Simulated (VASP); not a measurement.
A run of VASP 6.6.1 is set up as follows.

File INCAR:

```
PREC     = Accurate       # precision mode
ENCUT    = 520            # plane-wave cutoff, eV
EDIFF    = 1E-6           # SCF threshold, eV
ISMEAR   = 0              # smearing method
SIGMA    = 0.05           # smearing width, eV
LREAL    = F              # projectors in reciprocal space
LASPH    = T              # aspherical terms in the spheres
NELM     = 60             # most SCF steps
ALGO     = Normal         # electronic algorithm
ISIF     = 2              # what is computed and relaxed
LWAVE    = F              # write WAVECAR
LCHARG   = F              # write CHGCAR
GGA      = CA             # functional
NBANDS   = 46             # bands
```

Contents of KPOINTS:

```
regular mesh
0
Gamma
  10 10 3
```

File POSCAR:

```
GaN
1.0
   -3.1799996605      0.0000000000      0.0000000000
   -1.5899998302     -2.7539604900      0.0000000000
   -1.5898408303     -0.9178950313     10.3320000000
Ga N
4 4
Direct
    0.0312802083      0.0312802083      0.9062500000
    0.1979302083      0.1979302083      0.4062500000
    0.6145885417      0.6145885417      0.1562500000
    0.4479385417      0.4479385417      0.6562500000
    0.3020864583      0.3020864583      0.0937500000
    0.1354364583      0.1354364583      0.5937500000
    0.5520947917      0.5520947917      0.3437500000
    0.3854447917      0.3854447917      0.8437500000
```

Potentials or basis: VASP PAW LDA potentials, release 64 (Ga_d, N).

Run with:

```sh
$ cat potpaw_LDA.64/Ga_d/POTCAR potpaw_LDA.64/N/POTCAR > POTCAR
$ mpirun -np 1 vasp_std > vasp.out
```

Q: What does it give for the pressure?

A: -3.9 GPa.

Q: Predict the band gap on the k mesh.

A: 0.82 eV, indirect (the least direct gap lies 2.6 meV higher).

Q: What does it give for the largest force?

A: 0.658 eV/Å.

Stress tensor (GPa, compression positive):
```
-8.40  0.00  0.00
 0.00 -8.40  0.00
 0.00  0.00  4.95
```

The LDA single point behind this (8 atoms in its input) took 12 min (wall time) on one MPI rank of AMD EPYC 7571. The host was shared with other jobs, which can slow a run.
